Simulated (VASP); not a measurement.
# Ta2AlF3 (R-3m) in VASP: notebook, part 2 of 3

VASP 6.6.1. The steps go on from the part before.

## 3. Single point, PBE

This run uses another cell than the first one, of 14.04 Å³/atom.

Contents of INCAR:

```
PREC = Accurate
ENCUT = 520
EDIFF = 1E-6
ISMEAR = 0
SIGMA = 0.1
LREAL = False
LASPH = True
NELM = 100
ALGO = Normal
ISIF = 2
LWAVE = False
LCHARG = False
GGA = PE
NBANDS = 32
```

Contents of KPOINTS:

```
regular mesh
0
Gamma
  6 6 6
```

Contents of POSCAR:

```
Ta2AlF3
1.0
    2.5480661600      1.4711266800      3.7462167300
   -2.5480661600      1.4711266800      3.7462167300
    0.0000000000     -2.9422533700      3.7462167300
Ta Al F
2 1 3
Direct
    0.8720504600      0.8720504600      0.8720504600
    0.1279495400      0.1279495400      0.1279495400
    0.5000000000      0.5000000000      0.5000000000
    0.5000000000      0.5000000000      0.0000000000
    0.0000000000      0.5000000000      0.5000000000
    0.5000000000      0.0000000000      0.5000000000
```

Potentials or basis: VASP PAW PBE potentials, release 64 (Ta_pv, Al, F).

Launch:

```console
cat potpaw_PBE.64/Ta_pv/POTCAR potpaw_PBE.64/Al/POTCAR potpaw_PBE.64/F/POTCAR > POTCAR
mpirun -np 1 vasp_std > vasp.out
```

OUTCAR:

```text
PREC = Accurate
   ENCUT = 520
   EDIFF = 1E-6
   ISMEAR = 0
   LREAL = False
   LASPH = True
   NELM = 100
   ISIF = 2
   GGA = PE

 ion  position               nearest neighbor table
   1  0.872  0.872  0.872-   4 2.74   5 2.74   6 2.74   2 2.88   3 2.97   3 2.97   3 2.97   2 3.07
                             2 3.07   2 3.07
   2  0.128  0.128  0.128-   4 2.74   5 2.74   6 2.74   1 2.88   3 2.97   3 2.97   3 2.97   1 3.07
                             1 3.07   1 3.07
   3  0.500  0.500  0.500-   5 2.38   6 2.38   6 2.38   5 2.38   4 2.38   4 2.38   1 2.97   2 2.97
                             1 2.97   2 2.97   1 2.97   2 2.97
   4  0.500  0.500  0.000-   3 2.38   3 2.38   1 2.74   2 2.74
   5  0.000  0.500  0.500-   3 2.38   3 2.38   1 2.74   2 2.74
   6  0.500  0.000  0.500-   3 2.38   3 2.38   1 2.74   2 2.74

  LATTYP: Found a trigonal (rhomboedric) cell.
 ALAT       =     4.7635065501
 COS(alpha) =     0.4277341073

  Lattice vectors:

 A1 = (   2.5480661600,   1.4711266800,   3.7462167300)
 A2 = (  -2.5480661600,   1.4711266800,   3.7462167300)
 A3 = (   0.0000000000,  -2.9422533700,   3.7462167300)

Analysis of symmetry for initial positions (statically):
=====================================================================
 Subroutine PRICEL returns:
 Original cell was already a primitive cell.

 Routine SETGRP: Setting up the symmetry group for a
 trigonal (rhombohedral) supercell.

 Subroutine GETGRP returns: Found 12 space group operations
 (whereof 12 operations were pure point group operations)
 out of a pool of 12 trial point group operations.

The static configuration has the point symmetry D_3d.

Analysis of symmetry for dynamics (positions and initial velocities):
=====================================================================
 Subroutine PRICEL returns:
 Original cell was already a primitive cell.

 Routine SETGRP: Setting up the symmetry group for a
 trigonal (rhombohedral) supercell.

 Subroutine GETGRP returns: Found 12 space group operations
 (whereof 12 operations were pure point group operations)
 out of a pool of 12 trial point group operations.

The dynamic configuration has the point symmetry D_3d.

 Subroutine INISYM returns: Found 12 space group operations
 (whereof 12 operations are pure point group operations),
 and found     1 'primitive' translations

----------------------------------------------------------------------------------------

                                     Primitive cell

  volume of cell :      84.2568

  direct lattice vectors                    reciprocal lattice vectors
     2.548066160  1.471126680  3.746216730     0.196227244  0.113291852  0.088978657
    -2.548066160  1.471126680  3.746216730    -0.196227244  0.113291852  0.088978657
     0.000000000 -2.942253370  3.746216730     0.000000000 -0.226583704  0.088978657

  length of vectors
     4.763506550  4.763506550  4.763506553     0.243428381  0.243428381  0.243428380

  position of ions in fractional coordinates (direct lattice)
     0.872050460  0.872050460  0.872050460
     0.127949540  0.127949540  0.127949540
     0.500000000  0.500000000  0.500000000
     0.500000000  0.500000000  0.000000000
     0.000000000  0.500000000  0.500000000
[... 40 lines left out ...]
  0.166667  0.000000  0.000000      6.000000
  0.333333  0.000000  0.000000      6.000000
  0.500000  0.000000  0.000000      3.000000
  0.166667  0.166667  0.000000      6.000000
  0.333333  0.166667  0.000000     12.000000
[... 16 lines left out ...]
  0.500000  0.500000  0.166667      6.000000
 -0.333333  0.500000  0.166667     12.000000
 [... further k-points ...]
   k-points           NKPTS =     32   k-points in BZ     NKDIM =     32   number of bands    NBANDS=     32
   number of dos      NEDOS =    301   number of ions     NIONS =      6
   total plane-waves  NPLWV =  46656
   dimension x,y,z NGX =    36 NGY =   36 NGZ =   36
   dimension x,y,z NGXF=    72 NGYF=   72 NGZF=   72
   ions per type =               2   1   3
   NGX,Y,Z   is equivalent  to a cutoff of  12.56, 12.56, 12.56 a.u.
   NGXF,Y,Z  is equivalent  to a cutoff of  25.13, 25.13, 25.13 a.u.
 SYSTEM =  unknown system
   PREC   = accura    normal or accurate (medium, high low for compatibility)
   ISTART =      0    job   : 0-new  1-cont  2-samecut
   ICHARG =      2    charge: 1-file 2-atom 10-const
   ISPIN  =      1    spin polarized calculation?
   LNONCOLLINEAR =      F non collinear calculations
   LSORBIT =      F    spin-orbit coupling
   LASPH  =      T    aspherical Exc in radial PAW
   ENCUT  =  520.0 eV  38.22 Ry    6.18 a.u.   8.86  8.86  8.86*2*pi/ulx,y,z
   NELM   =    100;   NELMIN=  2; NELMDL= -5     # of ELM steps
   EDIFF  = 0.1E-05   stopping-criterion for ELM
   LREAL  =      F    real-space projection
   EDIFFG = 0.1E-04   stopping-criterion for IOM
   NSW    =      0    number of steps for IOM
   IBRION =     -1    ionic relax: 0-MD 1-quasi-New 2-CG
   NFREE  =      0    steps in history (QN), initial steepest desc. (CG)
   ISIF   =      2    stress and relaxation
   ISYM   =      2    0-nonsym 1-usesym 2-fastsym
   POTIM  = 0.5000    time-step for ionic-motion
   TEBEG  =    0.0;   TEEND  =   0.0 temperature during run
   PSTRESS=    0.0 pullay stress
   NELECT =      46.0000    total number of electrons
   NUPDOWN=      -1.0000    fix difference up-down
   EMIN   =  10.00;   EMAX   =-10.00  energy-range for DOS
   EFERMI =   0.00;   METHOD = LEGACY
   ISMEAR =     0;   SIGMA  =   0.10  broadening in eV -4-tet -1-fermi 0-gaus
   EFERMI_NEDOS =   21; number of points for ismear=-14 and -15
   IALGO  =     38    algorithm
   IMIX   =      4    mixing-type and parameters
     AMIX     =   0.40;   BMIX     =  1.00
     AMIX_MAG =   1.60;   BMIX_MAG =  1.00
  volume/ion in A,a.u.               =      14.04        94.77
  Fermi-wavevector in a.u.,A,eV,Ry     =   1.338009  2.528471 24.358087  1.790269
  Thomas-Fermi vector in A             =   2.466513
   LORBIT       =      0    0 simple, 1 ext, 2 COOP (PROOUT), +10 PAW based schemes
   GGA     = PE    functional components
   LHFCALC =     F    Hartree Fock is set to
   AEXX    =    0.0000 exact exchange contribution
   IVDW    =     0    specifies the selected vdW correction
   LEPSILON=     F    determine dielectric tensor
   LRPA    =     F    only Hartree local field effects (RPA)
 non-spin polarized calculation
 Gauss-broadening in eV      SIGMA  =   0.10
  energy-cutoff  :      520.00
  volume of cell :       84.26
 maximum number of plane-waves:      2306
   NGX = 17   NGY = 17   NGZ = 17

 number of electron      45.9999975 magnetization

 Free energy of the ion-electron system (eV)
  ---------------------------------------------------
  ext. energy  EPLUGINS =         0.00000000
  ---------------------------------------------------
  free energy    TOTEN  =       -36.35082292 eV

  energy without entropy =      -36.32942062  energy(sigma->0) =      -36.34012177

 E-fermi :   4.7408     XC(G=0): -11.1727

 val. band max:        4.6951902403   @ k =  -0.3333   0.1667   0.0000
 cond. band min:       4.7454541331   @ k =   0.5000   0.5000   0.0000
 fundamental gap:      0.0502638928
 Fermi energy:         4.7408124113

 k-point     1 :       0.0000    0.0000    0.0000
  band No.  band energies     occupation
      1     -30.2318      2.00000
      2     -30.1308      2.00000
      3     -30.1308      2.00000
      4     -29.9329      2.00000
      5     -29.9329      2.00000
      6     -29.8859      2.00000
[... 829 lines left out ...]
     31       9.0761      0.00000
     32       9.6035      0.00000

 [... further k-points ...]

------------------------ aborting loop because EDIFF is reached ----------------------------------------

  FORCE on cell =-STRESS in cart. coord.  units (eV):
  Direction    XX          YY          ZZ          XY          YZ          ZX
  --------------------------------------------------------------------------------------
  -------------------------------------------------------------------------------------
  Total       -4.3762642     -4.3762642     -1.8593027      0.0000000      0.0000000      0.0000000
  in kB      -83.2164511    -83.2164511    -35.3554007      0.0000000      0.0000000      0.0000000
  external PRESSURE =     -67.2627676 kB  Pullay stress =       0.0000000 kB

 VOLUME and BASIS-vectors are now :
 -----------------------------------------------------------------------------
  energy-cutoff  :      520.00
  volume of cell :       84.26
      direct lattice vectors                 reciprocal lattice vectors
     2.548066160  1.471126680  3.746216730     0.196227244  0.113291852  0.088978657
    -2.548066160  1.471126680  3.746216730    -0.196227244  0.113291852  0.088978657
     0.000000000 -2.942253370  3.746216730     0.000000000 -0.226583704  0.088978657

 POSITION                                       TOTAL-FORCE (eV/Angst)
 -----------------------------------------------------------------------------------
      0.00000     -0.00000      9.80067        -0.000000      0.000000     -0.880121
      0.00000     -0.00000      1.43798        -0.000000     -0.000000      0.880121
      0.00000     -0.00000      5.61933        -0.000000      0.000000      0.000000
      0.00000      1.47113      3.74622        -0.000000     -0.000000      0.000000
     -1.27403     -0.73556      3.74622         0.000000     -0.000000      0.000000
      1.27403     -0.73556      3.74622        -0.000000     -0.000000      0.000000
 -----------------------------------------------------------------------------------
    total drift:                               -0.000000      0.000000      0.000000

  FREE ENERGIE OF THE ION-ELECTRON SYSTEM (eV)
  ---------------------------------------------------
  free  energy   TOTEN  =       -36.3508229164 eV

  energy  without entropy=      -36.3294206163  energy(sigma->0) =      -36.34012177
```

OSZICAR:

```text
N       E                     dE             d eps       ncg     rms          rms(c)
DAV:   1     0.386813459096E+03    0.38681E+03   -0.25255E+04  2048   0.143E+03
DAV:   2    -0.154998027569E+02   -0.40231E+03   -0.38268E+03  2432   0.388E+02
DAV:   3    -0.395127993103E+02   -0.24013E+02   -0.23562E+02  2568   0.925E+01
DAV:   4    -0.398174451109E+02   -0.30465E+00   -0.30422E+00  2168   0.114E+01
DAV:   5    -0.398219937372E+02   -0.45486E-02   -0.45473E-02  2640   0.128E+00    0.138E+01
DAV:   6    -0.366608829398E+02    0.31611E+01   -0.15922E+01  2400   0.231E+01    0.658E+00
DAV:   7    -0.364077402496E+02    0.25314E+00   -0.14137E+00  2256   0.698E+00    0.335E+00
DAV:   8    -0.363512080736E+02    0.56532E-01   -0.24255E-01  2344   0.324E+00    0.540E-01
DAV:   9    -0.363503371175E+02    0.87096E-03   -0.17469E-02  2304   0.736E-01    0.274E-01
DAV:  10    -0.363507429185E+02   -0.40580E-03   -0.84941E-04  2408   0.198E-01    0.132E-01
DAV:  11    -0.363508230576E+02   -0.80139E-04   -0.19565E-04  2336   0.805E-02    0.258E-02
DAV:  12    -0.363508242992E+02   -0.12416E-05   -0.71723E-06  2240   0.164E-02    0.931E-03
DAV:  13    -0.363508228756E+02    0.14236E-05   -0.13196E-06  1480   0.824E-03    0.242E-03
DAV:  14    -0.363508229164E+02   -0.40875E-07   -0.14880E-07  1136   0.271E-03
   1 F= -.36350823E+02 E0= -.36340122E+02  d E =-.214023E-01
```

stdout:

```text
POSCAR found type information on POSCAR TaAlF
 POSCAR found :  3 types and       6 ions
 scaLAPACK will be used
 LDA part: xc-table for (Slater+PW92), standard interpolation
 POSCAR, INCAR and KPOINTS ok, starting setup
 FFT: planning ... GRIDC
 FFT: planning ... GRID_SOFT
 FFT: planning ... GRID
 WAVECAR not read
 entering main loop
```

It took 83 s on 1 thread of Intel Xeon Platinum 8259CL at 2.50GHz (Skylake/Cascade Lake), shared host; peak memory 0.25 GiB.

Results:

| Item | Value |
| --- | --- |
| Free energy | -36.3508 eV |
| Pressure | -6.7 GPa |
| Largest force | 0.880 eV/Å |
| Band gap on the k mesh | zero (bands 23 and 24 overlap by 0.33 eV) |

Forces on the atoms (eV/Å):
```
Ta   0.000  0.000 -0.880
Ta   0.000  0.000  0.880
Al   0.000  0.000  0.000
F    0.000  0.000  0.000
F    0.000  0.000  0.000
F    0.000  0.000  0.000
```

Levels at points of the mesh, in eV from the Fermi level:
```tsv
k point	band 21	band 22	band 23	band 24	band 25	band 26
(0.00, 0.00, 0.00)	-0.39	-0.39	0.18	0.18	1.63	1.63
(0.50, 0.00, 0.00)	-1.39	-0.32	-0.18	0.39	0.96	1.64
(0.50, 0.50, 0.00)	-0.81	-0.69	0.00	0.04	0.06	1.85
(0.50, 0.50, 0.50)	-1.53	-1.04	0.09	0.09	1.76	2.14
```

Caveat: the cell stands under tension; spin-orbit coupling is left out, which moves the levels of the heavy elements.

(Continued in part 3 of 3.)

The gap in the log of VASP goes by the Fermi energy; the results here count the filled bands.